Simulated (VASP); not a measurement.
# NiSO in VASP: settings compared

Aim: see how the results for NiSO move with the level of theory and the settings. Levels: PBE, r2SCAN0. Tasks: single point.

All numbers are computed with VASP 6.6.1; they aren't measurements. Logs are shortened: lines on timing, memory, paths and dates and some standing lists are left out, and cuts for length are marked.

### 1 The cell of the first run

The cell holds a slab with vacuum, 3 atoms: a = 3.414 Å, b = 3.414 Å, c = 29.097 Å, α = 90.00°, β = 90.00°, γ = 120.00°.

### 2 Single point, PBE

File INCAR:

```
ALGO = Normal
DIPOL = 0.5 0.5 0.309
EDIFF = 1E-6
ENCUT = 520
GGA = PE
GGA_COMPAT = False
IDIPOL = 3
ISIF = 2
ISMEAR = -1
LASPH = True
LCHARG = False
LDIPOL = True
LREAL = False
LWAVE = False
NBANDS = 22
NELM = 120
NELMDL = -8
PREC = Accurate
SIGMA = 0.02
```

File KPOINTS:

```
k-points
0
Gamma
  12 12 1
```

File POSCAR:

```
NiSO
1.0
    3.4144091255      0.0000000000      0.0000000000
   -1.7072045627      2.9569650416      0.0000000000
    0.0000000000      0.0000000000     29.0965856008
Ni O S
1 1 1
Direct
    0.3333333333      0.6666666667      0.3093960153
    0.6666666667      0.3333333333      0.3383774524
    0.6666666667      0.3333333333      0.2801704626
```

Potentials or basis: VASP PAW PBE potentials, release 64 (Ni_sv_GW, O, S).

On the command line:

```console
$ cat potpaw_PBE.64/Ni_sv_GW/POTCAR potpaw_PBE.64/O/POTCAR potpaw_PBE.64/S/POTCAR > POTCAR
$ mpirun -np 1 vasp_std > vasp.out
```

OUTCAR:

```text
EDIFF = 1E-6
   ENCUT = 520
   GGA = PE
   ISIF = 2
   ISMEAR = -1
   LASPH = True
   LREAL = False
   NELM = 120
   NELMDL = -8
   PREC = Accurate

 ion  position               nearest neighbor table
   1  0.333  0.667  0.309-   2 2.14   2 2.14   2 2.14   3 2.15   3 2.15   3 2.15
   2  0.667  0.333  0.338-   3 1.69   1 2.14   1 2.14   1 2.14
   3  0.667  0.333  0.280-   2 1.69   1 2.15   1 2.15   1 2.15

  LATTYP: Found a hexagonal cell.
 ALAT       =     3.4144091255
 C/A-ratio  =     8.5217044974

  Lattice vectors:

 A1 = (   3.4144091255,   0.0000000000,   0.0000000000)
 A2 = (  -1.7072045627,   2.9569650416,   0.0000000000)
 A3 = (   0.0000000000,   0.0000000000,  29.0965856008)

Analysis of symmetry for initial positions (statically):
=====================================================================
 Subroutine PRICEL returns:
 Original cell was already a primitive cell.

 Routine SETGRP: Setting up the symmetry group for a
 hexagonal supercell.

 Subroutine GETGRP returns: Found  6 space group operations
 (whereof  6 operations were pure point group operations)
 out of a pool of 24 trial point group operations.

The static configuration has the point symmetry C_3v.

Analysis of symmetry for dynamics (positions and initial velocities):
=====================================================================
 Subroutine PRICEL returns:
 Original cell was already a primitive cell.

 Routine SETGRP: Setting up the symmetry group for a
 hexagonal supercell.

 Subroutine GETGRP returns: Found  6 space group operations
 (whereof  6 operations were pure point group operations)
 out of a pool of 24 trial point group operations.

The dynamic configuration has the point symmetry C_3v.

 Subroutine INISYM returns: Found  6 space group operations
 (whereof  6 operations are pure point group operations),
 and found     1 'primitive' translations

----------------------------------------------------------------------------------------

                                     Primitive cell

  volume of cell :     293.7675

  direct lattice vectors                    reciprocal lattice vectors
     3.414409126  0.000000000  0.000000000     0.292876443  0.169092293  0.000000000
    -1.707204563  2.956965042  0.000000000     0.000000000  0.338184587  0.000000000
     0.000000000  0.000000000 29.096585601     0.000000000  0.000000000  0.034368294

  length of vectors
     3.414409126  3.414409125 29.096585601     0.338184587  0.338184587  0.034368294

  position of ions in fractional coordinates (direct lattice)
     0.333333333  0.666666667  0.309396015
     0.666666667  0.333333333  0.338377452
     0.666666667  0.333333333  0.280170463

  ion indices of the primitive-cell ions
   primitive index   ion index
                 1           1
                 2           2
                 3           3

----------------------------------------------------------------------------------------

 KPOINTS: k-points

Automatic generation of k-mesh.
 Grid dimensions read from file:
 generate k-points for:   12   12    1

 Generating k-lattice:

  Cartesian coordinates                     Fractional coordinates (reciprocal lattice)
     0.024406370  0.014091024  0.000000000     0.083333333  0.000000000  0.000000000
     0.000000000  0.028182049  0.000000000     0.000000000  0.083333333  0.000000000
     0.000000000  0.000000000  0.034368294     0.000000000  0.000000000  1.000000000

  Length of vectors
     0.028182049  0.028182049  0.034368294

  Shift w.r.t. Gamma in fractional coordinates (k-lattice)
     0.000000000  0.000000000  0.000000000

 Subroutine IBZKPT returns following result:
 ===========================================

 Found     19 irreducible k-points:

 Following reciprocal coordinates:
            Coordinates               Weight
  0.000000  0.000000  0.000000      1.000000
  0.083333  0.000000  0.000000      6.000000
  0.166667 -0.000000  0.000000      6.000000
  0.250000 -0.000000  0.000000      6.000000
  0.333333 -0.000000  0.000000      6.000000
  0.416667 -0.000000  0.000000      6.000000
[... 11 lines left out ...]
  0.333333  0.250000  0.000000     12.000000
  0.333333  0.333333  0.000000      2.000000
   k-points           NKPTS =     19   k-points in BZ     NKDIM =     19   number of bands    NBANDS=     22
   number of dos      NEDOS =    301   number of ions     NIONS =      3
   total plane-waves  NPLWV = 169344
   dimension x,y,z NGX =    28 NGY =   28 NGZ =  216
   dimension x,y,z NGXF=    56 NGYF=   56 NGZF=  432
   ions per type =               1   1   1
   NGX,Y,Z   is equivalent  to a cutoff of  13.63, 13.63, 12.34 a.u.
   NGXF,Y,Z  is equivalent  to a cutoff of  27.27, 27.27, 24.68 a.u.
 SYSTEM =  unknown system
   PREC   = accura    normal or accurate (medium, high low for compatibility)
   ISTART =      0    job   : 0-new  1-cont  2-samecut
   ICHARG =      2    charge: 1-file 2-atom 10-const
   ISPIN  =      1    spin polarized calculation?
   LNONCOLLINEAR =      F non collinear calculations
   LSORBIT =      F    spin-orbit coupling
   LASPH  =      T    aspherical Exc in radial PAW
   ENCUT  =  520.0 eV  38.22 Ry    6.18 a.u.   6.35  6.35 54.10*2*pi/ulx,y,z
   NELM   =    120;   NELMIN=  2; NELMDL= -8     # of ELM steps
   EDIFF  = 0.1E-05   stopping-criterion for ELM
   LREAL  =      F    real-space projection
   EDIFFG = 0.1E-04   stopping-criterion for IOM
   NSW    =      0    number of steps for IOM
   IBRION =     -1    ionic relax: 0-MD 1-quasi-New 2-CG
   NFREE  =      0    steps in history (QN), initial steepest desc. (CG)
   ISIF   =      2    stress and relaxation
   ISYM   =      2    0-nonsym 1-usesym 2-fastsym
   POTIM  = 0.5000    time-step for ionic-motion
   TEBEG  =    0.0;   TEEND  =   0.0 temperature during run
   PSTRESS=    0.0 pullay stress
   NELECT =      30.0000    total number of electrons
   NUPDOWN=      -1.0000    fix difference up-down
   EMIN   =  10.00;   EMAX   =-10.00  energy-range for DOS
   EFERMI =   0.00;   METHOD = LEGACY
   ISMEAR =    -1;   SIGMA  =   0.02  broadening in eV -4-tet -1-fermi 0-gaus
   EFERMI_NEDOS =   21; number of points for ismear=-14 and -15
   IALGO  =     38    algorithm
   IMIX   =      4    mixing-type and parameters
     AMIX     =   0.40;   BMIX     =  1.00
     AMIX_MAG =   1.60;   BMIX_MAG =  1.00
  volume/ion in A,a.u.               =      97.92       660.81
  Fermi-wavevector in a.u.,A,eV,Ry     =   0.765210  1.446037  7.966842  0.585546
  Thomas-Fermi vector in A             =   1.865281
   LORBIT       =      0    0 simple, 1 ext, 2 COOP (PROOUT), +10 PAW based schemes
   GGA     = PE    functional components
   LHFCALC =     F    Hartree Fock is set to
   AEXX    =    0.0000 exact exchange contribution
   IVDW    =     0    specifies the selected vdW correction
   LEPSILON=     F    determine dielectric tensor
   LRPA    =     F    only Hartree local field effects (RPA)
 non-spin polarized calculation
  energy-cutoff  :      520.00
  volume of cell :      293.77
 maximum number of plane-waves:      7959
 NGX is ok and might be reduce to    28
   NGX = 13   NGY = 13   NGZ =109

 dipolmoment           0.000000      0.000000     -0.045381 electrons x Angstroem

 number of electron      30.0000002 magnetization

 dipolmoment           0.000000      0.000000      0.092758 electrons x Angstroem

 Free energy of the ion-electron system (eV)
  ---------------------------------------------------
  ext. energy  EPLUGINS =         0.00000000
  ---------------------------------------------------
  free energy    TOTEN  =       -15.88401383 eV

  energy without entropy =      -15.88401301  energy(sigma->0) =      -15.88401342

 E-fermi :  -2.9640     XC(G=0):  -1.9026

 val. band max:       -3.1838154020   @ k =   0.0000   0.0000   0.0000
 cond. band min:      -2.7447480630   @ k =   0.3333   0.3333   0.0000
 fundamental gap:      0.4390673390
 Fermi energy:        -2.9640470397

 k-point     1 :       0.0000    0.0000    0.0000
  band No.  band energies     occupation
      1    -106.7869      2.00000
      2     -67.3977      2.00000
      3     -67.1420      2.00000
      4     -67.1420      2.00000
      5     -24.7421      2.00000
      6     -17.0650      2.00000
[... 14 lines left out ...]
     21       1.7738      0.00000
     22       2.0152      0.00000

 k-point     2 :       0.0833    0.0000    0.0000
  band No.  band energies     occupation
      1    -106.7869      2.00000
      2     -67.3977      2.00000
      3     -67.1424      2.00000
      4     -67.1422      2.00000
      5     -24.7211      2.00000
      6     -17.0255      2.00000
[... 14 lines left out ...]
     21       1.9332      0.00000
     22       2.1367      0.00000

 k-point     3 :       0.1667   -0.0000    0.0000
  band No.  band energies     occupation
      1    -106.7869      2.00000
      2     -67.3975      2.00000
      3     -67.1434      2.00000
      4     -67.1424      2.00000
      5     -24.6633      2.00000
      6     -16.9126      2.00000
[... 14 lines left out ...]
     21       2.3177      0.00000
     22       2.4934      0.00000
[... 351 lines left out ...]
 k-point    18 :       0.3333    0.2500    0.0000
  band No.  band energies     occupation
      1    -106.7864      2.00000
      2     -67.3971      2.00000
      3     -67.1458      2.00000
      4     -67.1442      2.00000
      5     -24.3925      2.00000
      6     -16.2707      2.00000
[... 14 lines left out ...]
     21       4.9466      0.00000
     22       5.1777      0.00000

 k-point    19 :       0.3333    0.3333    0.0000
  band No.  band energies     occupation
      1    -106.7863      2.00000
      2     -67.3970      2.00000
      3     -67.1454      2.00000
      4     -67.1443      2.00000
      5     -24.3817      2.00000
      6     -16.2413      2.00000
[... 14 lines left out ...]
     21       5.6692      0.00000
     22       5.8651      0.00000

------------------------ aborting loop because EDIFF is reached ----------------------------------------

 vacuum level on the upper side and lower side of the slab       (xc-potential included)         0.810        -0.822

  FORCE on cell =-STRESS in cart. coord.  units (eV):
  Direction    XX          YY          ZZ          XY          YZ          ZX
  --------------------------------------------------------------------------------------
  -------------------------------------------------------------------------------------
  Total        0.7017641      0.7017641      0.3520484      0.0000000      0.0000000      0.0000000
  in kB        3.8273478      3.8273478      1.9200353      0.0000000      0.0000000      0.0000000
  external PRESSURE =       3.1915770 kB  Pullay stress =       0.0000000 kB

 VOLUME and BASIS-vectors are now :
 -----------------------------------------------------------------------------
  energy-cutoff  :      520.00
  volume of cell :      293.77
      direct lattice vectors                 reciprocal lattice vectors
     3.414409126  0.000000000  0.000000000     0.292876443  0.169092293  0.000000000
    -1.707204563  2.956965042  0.000000000     0.000000000  0.338184587  0.000000000
     0.000000000  0.000000000 29.096585601     0.000000000  0.000000000  0.034368294

 POSITION                                       TOTAL-FORCE (eV/Angst)
 -----------------------------------------------------------------------------------
     -0.00000      1.97131      9.00237         0.000000     -0.000000     -0.057775
      1.70720      0.98566      9.84563        -0.000000      0.000000      0.442865
      1.70720      0.98566      8.15200        -0.000000      0.000000     -0.385090
 -----------------------------------------------------------------------------------
    total drift:                                0.000001      0.000000     -0.003467

  FREE ENERGIE OF THE ION-ELECTRON SYSTEM (eV)
  ---------------------------------------------------
  free  energy   TOTEN  =       -15.8840138324 eV

  energy  without entropy=      -15.8840130141  energy(sigma->0) =      -15.88401342

 vacuum level on the upper side and lower side of the slab         2.240         0.578
```

Wall time 2.4 min (1 thread of AMD EPYC 9R45 (Zen 5), shared host); peak memory 0.48 GiB.

Results:

| Item | Value |
| --- | --- |
| Free energy | -15.8840 eV |
| Largest force | 0.443 eV/Å |
| Band gap on the k mesh | 0.44 eV (least direct gap 0.81 eV) |

Forces on the atoms (eV/Å):
```
Ni   0.000  0.000 -0.058
O    0.000  0.000  0.443
S    0.000  0.000 -0.385
```

Caveat: the run has no spin polarisation. Spin polarisation is off, so any magnetic state and its effect on volume and gap are missing.

### 3 Single point, r2SCAN0

POSCAR is that of step 2.

File INCAR.step1:

```
SYSTEM = NiSO
ALGO     = Normal         ! electronic algorithm
DIPOL    = 0.5 0.5 0.309
EDIFF    = 1E-5           ! SCF threshold, eV
ENCUT    = 520            ! plane-wave cutoff, eV
GGA      = PE             ! functional
IDIPOL   = 3            
ISIF     = 2              ! what is computed and relaxed
ISMEAR   = 0              ! smearing method
LASPH    = .True.         ! aspherical terms in the spheres
LCHARG   = .False.        ! write CHGCAR
LDIPOL   = .True.       
LREAL    = .False.        ! projectors in reciprocal space
LWAVE    = .True.         ! write WAVECAR
NBANDS   = 18             ! bands
NELM     = 80             ! most SCF steps
PREC     = Accurate       ! precision mode
SIGMA    = 0.01           ! smearing width, eV
```

File INCAR.step2:

```
SYSTEM = NiSO
AEXX     = 0.25           ! exact-exchange fraction
ALGO     = Normal         ! electronic algorithm
DIPOL    = 0.5 0.5 0.309
EDIFF    = 1E-6           ! SCF threshold, eV
ENCUT    = 520            ! plane-wave cutoff, eV
IDIPOL   = 3            
ISIF     = 2              ! what is computed and relaxed
ISMEAR   = 0              ! smearing method
ISTART   = 1            
LASPH    = .True.         ! aspherical terms in the spheres
LCHARG   = .False.        ! write CHGCAR
LDIPOL   = .True.       
LHFCALC  = .True.         ! exact exchange
LMIXTAU  = .True.       
LREAL    = .False.        ! projectors in reciprocal space
LWAVE    = .False.        ! write WAVECAR
METAGGA  = R2SCAN         ! meta-GGA
NBANDS   = 18             ! bands
NELM     = 80             ! most SCF steps
PREC     = Accurate       ! precision mode
PRECFOCK = Normal       
SIGMA    = 0.01           ! smearing width, eV
```

File KPOINTS:

```
k-points
0
Gamma
  6 6 1
  0 0 0
```

Potentials or basis: VASP PAW PBE potentials, release 64 (Ni, O, S).

On the command line:

```console
$ cat potpaw_PBE.64/Ni/POTCAR potpaw_PBE.64/O/POTCAR potpaw_PBE.64/S/POTCAR > POTCAR
$ cp INCAR.step1 INCAR
$ mpirun -np 1 vasp_std > vasp.out
$ cp INCAR.step2 INCAR
$ mpirun -np 1 vasp_std > vasp.out
```

Run time: 17 min. Hardware: 1 thread of Intel Xeon 6975P-C (Granite Rapids), shared host; peak memory 0.52 GiB.

It converged, with:

| Item | Value |
| --- | --- |
| Free energy | -29.1959 eV |
| Largest force | 1.130 eV/Å |
| Band gap on the k mesh | 0.81 eV (least direct gap 1.16 eV) |

Forces on the atoms (eV/Å):
```
Ni   0.000  0.000  0.480
O    0.000  0.000 -1.130
S    0.000  0.000  0.649
```

Levels at points of the mesh, in eV from the valence-band top:
```csv
k point,band 9,band 10,band 11,band 12,band 13,band 14
"(0.00, 0.00, 0.00)",-2.67,-2.67,0.00,1.16,1.16,3.41
"(0.50, 0.00, 0.00)",-4.21,-3.74,-2.30,1.27,3.10,6.12
```

Caveat: the PAW data sets were made with another functional, which shifts forces and pressure a little; the run has no spin polarisation.

### 4 Single point, PBE

This run uses another cell than the first one.

File INCAR:

```
  ALGO = Normal
  DIPOL = 0.5 0.5 0.309
  EDIFF = 1E-6
  ENCUT = 520
  GGA = PE
  GGA_COMPAT = F
  IDIPOL = 3
  ISIF = 2
  ISMEAR = -1
  LASPH = T
  LCHARG = F
  LDIPOL = T
  LREAL = F
  LWAVE = F
  NBANDS = 22
  NELM = 120
  NELMDL = -8
  PREC = Accurate
  SIGMA = 0.02
```

File KPOINTS:

```
k-points
0
Gamma
  12 12 1
```

File POSCAR:

```
NiSO
1.0
    2.9272951092      0.0000000000      0.0000000000
   -1.4636475546      2.5351119289      0.0000000000
    0.0000000000      0.0000000000     29.0965856008
Ni O S
1 1 1
Direct
    0.3333333333      0.6666666667      0.3163021632
    0.6666666667      0.3333333333      0.3496088354
    0.6666666667      0.3333333333      0.2620329317
```

Potentials or basis: VASP PAW PBE potentials, release 64 (Ni_sv_GW, O, S).

On the command line:

```console
$ cat potpaw_PBE.64/Ni_sv_GW/POTCAR potpaw_PBE.64/O/POTCAR potpaw_PBE.64/S/POTCAR > POTCAR
$ mpirun -np 1 vasp_std > vasp.out
```

Wall time 3.5 min (1 thread of AMD EPYC 7R43 (Zen 3), shared host); peak memory 0.38 GiB.

The run converged. Its results:

```
Free energy            : -15.3427 eV
Largest force          : 0.054 eV/Å
Band gap on the k mesh : zero (bands 15 and 16 overlap by 0.60 eV)
```

Forces in eV/Å, atoms in the order of the input:
```
Ni   0.000  0.000 -0.054
O    0.000  0.000  0.051
S    0.000  0.000  0.002
```

Levels at points of the mesh, in eV from the Fermi level:
| k point | band 13 | band 14 | band 15 | band 16 | band 17 | band 18 |
| --- | --- | --- | --- | --- | --- | --- |
| (0.00, 0.00, 0.00) | -0.73 | 0.38 | 0.38 | 1.76 | 1.76 | 4.34 |
| (0.50, 0.00, 0.00) | -1.78 | -1.20 | -1.02 | 0.46 | 1.05 | 4.98 |

Caveat: the run has no spin polarisation; semilocal functionals often make such compounds metallic where correlation or magnetic order opens a gap, which also shifts bond lengths. Spin polarisation is off, so any magnetic state and its effect on volume and gap are missing.

### 5 The runs side by side

```csv
level,potentials or basis,cell,k mesh,smearing,grid for exact exchange (PRECFOCK),share of exact exchange,gap on the mesh (eV),largest force (eV/Å)
PBE,"VASP PAW PBE potentials, release 64 (Ni_sv_GW, O, S)","a = 3.414, b = 3.414, c = 29.097 Å, angles 90.0, 90.0, 120.0°, 3 atoms, atomic positions A",12 × 12 × 1,fermi-dirac 0.02 eV,-,-,0.44,0.44
r2SCAN0,"VASP PAW PBE potentials, release 64 (Ni, O, S)","a = 3.414, b = 3.414, c = 29.097 Å, angles 90.0, 90.0, 120.0°, 3 atoms, atomic positions A",6 × 6 × 1,gaussian 0.01 eV,Normal,0.25,0.81,1.13
PBE,"VASP PAW PBE potentials, release 64 (Ni_sv_GW, O, S)","a = 2.927, b = 2.927, c = 29.097 Å, angles 90.0, 90.0, 120.0°, 3 atoms, atomic positions B",12 × 12 × 1,fermi-dirac 0.02 eV,-,-,none,0.05
```

Alike in all rows: task single point; no spin polarisation; cutoff (eV) 520.

Caveats: the run has no spin polarisation; the PAW data sets were made with another functional, which shifts forces and pressure a little (at least some runs); semilocal functionals often make such compounds metallic where correlation or magnetic order opens a gap, which also shifts bond lengths (at least some runs).

Absolute energies hang on the potentials; compare differences alone.

The gap in the log of VASP goes by the Fermi energy; the results here count the filled bands.